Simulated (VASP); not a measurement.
# Ni2O (P6_3/mmc) in VASP: single point with PBE

Aim: the single point of Ni2O with PBE.

All numbers are computed with VASP 6.6.1; they aren't measurements. Logs are shortened: lines on timing, memory, paths and dates and some standing lists are left out, and cuts for length are marked.

### 1 The cell of the first run

It takes space group P6_3/mmc (No. 194, hexagonal). Conventional cell: a = 2.641 Å, b = 2.641 Å, c = 10.127 Å, α = 90.00°, β = 90.00°, γ = 120.00°. Ni (site symmetry 3m) has 3 O at 2.04 Å and 7 Ni at 2.34 to 2.64 Å within 2.7 Å. Within 2.7 Å of O (site symmetry -3m) lie 6 Ni at 2.04 Å and 6 O at 2.64 Å.

### 2 Single point, PBE

The input, INCAR:

```
PREC     = Accurate       # precision mode
ENCUT    = 700            # plane-wave cutoff, eV
EDIFF    = 1E-6           # SCF threshold, eV
ISMEAR   = 0              # smearing method
SIGMA    = 0.2            # smearing width, eV
LREAL    = False          # projectors in reciprocal space
LASPH    = True           # aspherical terms in the spheres
NELM     = 120            # most SCF steps
ALGO     = Normal         # electronic algorithm
ISIF     = 2              # what is computed and relaxed
LWAVE    = False          # write WAVECAR
LCHARG   = False          # write CHGCAR
GGA      = PE             # functional
NBANDS   = 96             # bands
GGA_COMPAT= False
```

The input, KPOINTS:

```
Automatic mesh
0
Gamma
  12 12 1
```

The input, POSCAR:

```
Ni2O
1.0
    2.6412983717      0.0000000000      0.0000000000
   -1.3206491858      2.2874314889      0.0000000000
    0.0000000000      0.0000000000     20.2549694215
Ni O
8 4
Direct
    0.3333333333      0.6666666667      0.4327894359
    0.3333333333      0.6666666667      0.9327894359
    0.3333333333      0.6666666667      0.3172105641
    0.3333333333      0.6666666667      0.8172105641
    0.6666666667      0.3333333333      0.0672105641
    0.6666666667      0.3333333333      0.5672105641
    0.6666666667      0.3333333333      0.1827894359
    0.6666666667      0.3333333333      0.6827894359
    0.0000000000      1.0000000000      0.0000000000
    0.0000000000      1.0000000000      0.5000000000
    0.0000000000      0.0000000000      0.2500000000
    0.0000000000      0.0000000000      0.7500000000
```

Potentials or basis: VASP PAW PBE potentials, release 64 (Ni_sv_GW, O).

Launch:

```
$ cat potpaw_PBE.64/Ni_sv_GW/POTCAR potpaw_PBE.64/O/POTCAR > POTCAR
$ mpirun -np 1 vasp_std > vasp.out
```

OUTCAR:

```text
PREC = Accurate
   ENCUT = 700
   EDIFF = 1E-6
   ISMEAR = 0
   LREAL = False
   LASPH = True
   NELM = 120
   ISIF = 2
   GGA = PE

 ion  position               nearest neighbor table
   1  0.333  0.667  0.433-  10 2.04  10 2.04  10 2.04   3 2.34
   2  0.333  0.667  0.933-   9 2.04   9 2.04   9 2.04   4 2.34
   3  0.333  0.667  0.317-  11 2.04  11 2.04  11 2.04   1 2.34
   4  0.333  0.667  0.817-  12 2.04  12 2.04  12 2.04   2 2.34
   5  0.667  0.333  0.067-   9 2.04   9 2.04   9 2.04   7 2.34
   6  0.667  0.333  0.567-  10 2.04  10 2.04  10 2.04   8 2.34
   7  0.667  0.333  0.183-  11 2.04  11 2.04  11 2.04   5 2.34
   8  0.667  0.333  0.683-  12 2.04  12 2.04  12 2.04   6 2.34
   9  0.000  0.000  0.000-   2 2.04   5 2.04   5 2.04   2 2.04   5 2.04   2 2.04
  10  0.000  0.000  0.500-   1 2.04   6 2.04   6 2.04   1 2.04   6 2.04   1 2.04
  11  0.000  0.000  0.250-   3 2.04   7 2.04   7 2.04   3 2.04   7 2.04   3 2.04
  12  0.000  0.000  0.750-   4 2.04   8 2.04   8 2.04   4 2.04   8 2.04   4 2.04

  LATTYP: Found a hexagonal cell.
 ALAT       =     2.6412983717
 C/A-ratio  =     7.6685654444

  Lattice vectors:

 A1 = (   2.6412983717,   0.0000000000,   0.0000000000)
 A2 = (  -1.3206491858,   2.2874314889,   0.0000000000)
 A3 = (   0.0000000000,   0.0000000000,  20.2549694215)

Analysis of symmetry for initial positions (statically):
=====================================================================
 Subroutine PRICEL returns following result:

  LATTYP: Found a hexagonal cell.
 ALAT       =     2.6412983717
 C/A-ratio  =     3.8342827222

  Lattice vectors:

 A1 = (   2.6412983717,   0.0000000000,   0.0000000000)
 A2 = (  -1.3206491858,   2.2874314889,   0.0000000000)
 A3 = (   0.0000000000,   0.0000000000,  10.1274847108)

   2 primitive cells build up your supercell.

 Routine SETGRP: Setting up the symmetry group for a
 hexagonal supercell.

 Subroutine GETGRP returns: Found 24 space group operations
 (whereof 12 operations were pure point group operations)
 out of a pool of 24 trial point group operations.

The static configuration has the point symmetry D_3d.
 The point group associated with its full space group is D_6h.

Analysis of symmetry for dynamics (positions and initial velocities):
=====================================================================
 Subroutine PRICEL returns following result:

  LATTYP: Found a hexagonal cell.
 ALAT       =     2.6412983717
 C/A-ratio  =     3.8342827222

  Lattice vectors:

 A1 = (   2.6412983717,   0.0000000000,   0.0000000000)
 A2 = (  -1.3206491858,   2.2874314889,   0.0000000000)
 A3 = (   0.0000000000,   0.0000000000,  10.1274847108)

   2 primitive cells build up your supercell.

 Routine SETGRP: Setting up the symmetry group for a
 hexagonal supercell.

 Subroutine GETGRP returns: Found 24 space group operations
 (whereof 12 operations were pure point group operations)
 out of a pool of 24 trial point group operations.

The dynamic configuration has the point symmetry D_3d.
 The point group associated with its full space group is D_6h.

 Subroutine INISYM returns: Found 24 space group operations
 (whereof 12 operations are pure point group operations),
 and found     2 'primitive' translations

----------------------------------------------------------------------------------------

                                     Primitive cell

  volume of cell :      61.1881

  direct lattice vectors                    reciprocal lattice vectors
     2.641298372  0.000000000  0.000000000     0.378601680  0.218585782  0.000000000
    -1.320649186  2.287431489  0.000000000     0.000000000  0.437171563  0.000000000
     0.000000000  0.000000000 10.127484711     0.000000000  0.000000000  0.098741201

  length of vectors
     2.641298372  2.641298372 10.127484711     0.437171563  0.437171563  0.098741201

  position of ions in fractional coordinates (direct lattice)
     0.333333333  0.666666667  0.865578872
     0.333333333  0.666666667  0.634421128
     0.666666667  0.333333333  0.134421128
     0.666666667  0.333333333  0.365578872
     0.000000000  0.000000000  0.000000000
     0.000000000  0.000000000  0.500000000

  ion indices of the primitive-cell ions
   primitive index   ion index
                 1           1
                 2           3
                 3           6
                 4           7
                 5          10
                 6          11

----------------------------------------------------------------------------------------

 KPOINTS: Automatic mesh

Automatic generation of k-mesh.
 Grid dimensions read from file:
 generate k-points for:   12   12    1

 Generating k-lattice:

  Cartesian coordinates                     Fractional coordinates (reciprocal lattice)
     0.031550140  0.018215482  0.000000000     0.083333333  0.000000000  0.000000000
     0.000000000  0.036430964  0.000000000     0.000000000  0.083333333  0.000000000
     0.000000000  0.000000000  0.049370600     0.000000000  0.000000000  1.000000000

  Length of vectors
     0.036430964  0.036430964  0.049370600

  Shift w.r.t. Gamma in fractional coordinates (k-lattice)
     0.000000000  0.000000000  0.000000000

 Subroutine IBZKPT returns following result:
 ===========================================

 Found     19 irreducible k-points:

 Following reciprocal coordinates:
            Coordinates               Weight
  0.000000  0.000000  0.000000      1.000000
  0.083333  0.000000  0.000000      6.000000
  0.166667  0.000000  0.000000      6.000000
  0.250000  0.000000  0.000000      6.000000
  0.333333  0.000000  0.000000      6.000000
  0.416667  0.000000  0.000000      6.000000
[... 11 lines left out ...]
  0.333333  0.250000  0.000000     12.000000
  0.333333  0.333333  0.000000      2.000000
   k-points           NKPTS =     19   k-points in BZ     NKDIM =     19   number of bands    NBANDS=     96
   number of dos      NEDOS =    301   number of ions     NIONS =     12
   total plane-waves  NPLWV = 103680
   dimension x,y,z NGX =    24 NGY =   24 NGZ =  180
   dimension x,y,z NGXF=    48 NGYF=   48 NGZF=  360
   ions per type =               8   4
   NGX,Y,Z   is equivalent  to a cutoff of  15.11, 15.11, 14.77 a.u.
   NGXF,Y,Z  is equivalent  to a cutoff of  30.21, 30.21, 29.55 a.u.
 SYSTEM =  unknown system
   PREC   = accura    normal or accurate (medium, high low for compatibility)
   ISTART =      0    job   : 0-new  1-cont  2-samecut
   ICHARG =      2    charge: 1-file 2-atom 10-const
   ISPIN  =      1    spin polarized calculation?
   LNONCOLLINEAR =      F non collinear calculations
   LSORBIT =      F    spin-orbit coupling
   LASPH  =      T    aspherical Exc in radial PAW
   ENCUT  =  700.0 eV  51.45 Ry    7.17 a.u.   5.70  5.70 43.70*2*pi/ulx,y,z
   NELM   =    120;   NELMIN=  2; NELMDL= -5     # of ELM steps
   EDIFF  = 0.1E-05   stopping-criterion for ELM
   LREAL  =      F    real-space projection
   EDIFFG = 0.1E-04   stopping-criterion for IOM
   NSW    =      0    number of steps for IOM
   IBRION =     -1    ionic relax: 0-MD 1-quasi-New 2-CG
   NFREE  =      0    steps in history (QN), initial steepest desc. (CG)
   ISIF   =      2    stress and relaxation
   ISYM   =      2    0-nonsym 1-usesym 2-fastsym
   POTIM  = 0.5000    time-step for ionic-motion
   TEBEG  =    0.0;   TEEND  =   0.0 temperature during run
   PSTRESS=    0.0 pullay stress
   NELECT =     168.0000    total number of electrons
   NUPDOWN=      -1.0000    fix difference up-down
   EMIN   =  10.00;   EMAX   =-10.00  energy-range for DOS
   EFERMI =   0.00;   METHOD = LEGACY
   ISMEAR =     0;   SIGMA  =   0.20  broadening in eV -4-tet -1-fermi 0-gaus
   EFERMI_NEDOS =   21; number of points for ismear=-14 and -15
   IALGO  =     38    algorithm
   IMIX   =      4    mixing-type and parameters
     AMIX     =   0.40;   BMIX     =  1.00
     AMIX_MAG =   1.60;   BMIX_MAG =  1.00
  volume/ion in A,a.u.               =      10.20        68.82
  Fermi-wavevector in a.u.,A,eV,Ry     =   1.819473  3.438305 45.041827  3.310481
  Thomas-Fermi vector in A             =   2.876250
   LORBIT       =      0    0 simple, 1 ext, 2 COOP (PROOUT), +10 PAW based schemes
   GGA     = PE    functional components
   LHFCALC =     F    Hartree Fock is set to
   AEXX    =    0.0000 exact exchange contribution
   IVDW    =     0    specifies the selected vdW correction
   LEPSILON=     F    determine dielectric tensor
   LRPA    =     F    only Hartree local field effects (RPA)
 non-spin polarized calculation
 Gauss-broadening in eV      SIGMA  =   0.20
  energy-cutoff  :      700.00
  volume of cell :      122.38
 maximum number of plane-waves:      5166
 NGX is ok and might be reduce to    24

 number of electron     168.0000065 magnetization

 Free energy of the ion-electron system (eV)
  ---------------------------------------------------
  ext. energy  EPLUGINS =         0.00000000
  ---------------------------------------------------
  free energy    TOTEN  =       -71.25156499 eV

  energy without entropy =      -70.82238475  energy(sigma->0) =      -71.03697487

 E-fermi :   6.6831     XC(G=0): -13.0488

 val. band max:        6.6743413671   @ k =   0.3333   0.1667   0.0000
 cond. band min:       6.6882564413   @ k =   0.1667   0.1667   0.0000
 fundamental gap:      0.0139150743
 Fermi energy:         6.6830812568

 k-point     1 :       0.0000    0.0000    0.0000
  band No.  band energies     occupation
      1     -96.4012      2.00000
      2     -96.4005      2.00000
      3     -96.4005      2.00000
      4     -96.4004      2.00000
      5     -96.3884      2.00000
      6     -96.3879      2.00000
[... 88 lines left out ...]
     95      10.3509      0.00000
     96      12.2402      0.00000

 k-point     2 :       0.0833    0.0000    0.0000
  band No.  band energies     occupation
      1     -96.4004      2.00000
      2     -96.4000      2.00000
      3     -96.4000      2.00000
      4     -96.3997      2.00000
      5     -96.3878      2.00000
      6     -96.3873      2.00000
[... 1771 lines left out ...]
     95      12.8022      0.00000
     96      12.8600      0.00000

------------------------ aborting loop because EDIFF is reached ----------------------------------------

  FORCE on cell =-STRESS in cart. coord.  units (eV):
  Direction    XX          YY          ZZ          XY          YZ          ZX
  --------------------------------------------------------------------------------------
  -------------------------------------------------------------------------------------
  Total       -0.2919199     -0.2919199     -0.2419495     -0.0000000      0.0000000     -0.0000000
  in kB       -3.8218806     -3.8218806     -3.1676575     -0.0000000      0.0000000     -0.0000000
  external PRESSURE =      -3.6038062 kB  Pullay stress =       0.0000000 kB

 VOLUME and BASIS-vectors are now :
 -----------------------------------------------------------------------------
  energy-cutoff  :      700.00
  volume of cell :      122.38
      direct lattice vectors                 reciprocal lattice vectors
     2.641298372  0.000000000  0.000000000     0.378601680  0.218585782  0.000000000
    -1.320649186  2.287431489  0.000000000     0.000000000  0.437171563  0.000000000
     0.000000000  0.000000000 20.254969422     0.000000000  0.000000000  0.049370600

 POSITION                                       TOTAL-FORCE (eV/Angst)
 -----------------------------------------------------------------------------------
     -0.00000      1.52495      8.76614        -0.000000     -0.000000     -0.071030
     -0.00000      1.52495     18.89362         0.000000     -0.000000     -0.071030
     -0.00000      1.52495      6.42509         0.000000     -0.000000      0.071030
     -0.00000      1.52495     16.55257        -0.000000     -0.000000      0.071030
      1.32065      0.76248      1.36135         0.000000      0.000000      0.071030
      1.32065      0.76248     11.48883         0.000000      0.000000      0.071030
      1.32065      0.76248      3.70239        -0.000000     -0.000000     -0.071030
      1.32065      0.76248     13.82988        -0.000000      0.000000     -0.071030
      0.00000      0.00000      0.00000         0.000000      0.000000     -0.000000
      0.00000      0.00000     10.12748         0.000000      0.000000     -0.000000
      0.00000      0.00000      5.06374         0.000000      0.000000     -0.000000
      0.00000      0.00000     15.19123         0.000000      0.000000     -0.000000
 -----------------------------------------------------------------------------------
    total drift:                                0.000000     -0.000000     -0.000000

  FREE ENERGIE OF THE ION-ELECTRON SYSTEM (eV)
  ---------------------------------------------------
  free  energy   TOTEN  =       -71.2515649892 eV

  energy  without entropy=      -70.8223847465  energy(sigma->0) =      -71.03697487
```

It took 21 min on 1 thread of Intel Xeon Platinum 8375C at 2.90GHz (Ice Lake), shared host; peak memory 0.48 GiB.

Results:

- Free energy: -71.2516 eV
- Pressure: -0.4 GPa
- Largest force: 0.071 eV/Å
- Band gap on the k mesh: zero (bands 84 and 85 overlap by 0.37 eV)

Forces in eV/Å, atoms in the order of the input:
```
Ni   0.000  0.000 -0.071
Ni   0.000  0.000 -0.071
Ni   0.000  0.000  0.071
Ni   0.000  0.000  0.071
Ni   0.000  0.000  0.071
Ni   0.000  0.000  0.071
Ni   0.000  0.000 -0.071
Ni   0.000  0.000 -0.071
O    0.000  0.000  0.000
O    0.000  0.000  0.000
O    0.000  0.000  0.000
O    0.000  0.000  0.000
```

Caveat: the run has no spin polarisation. With open d or f shells a metallic result of PBE can be an artefact of self-interaction; +U or a hybrid may open a gap.
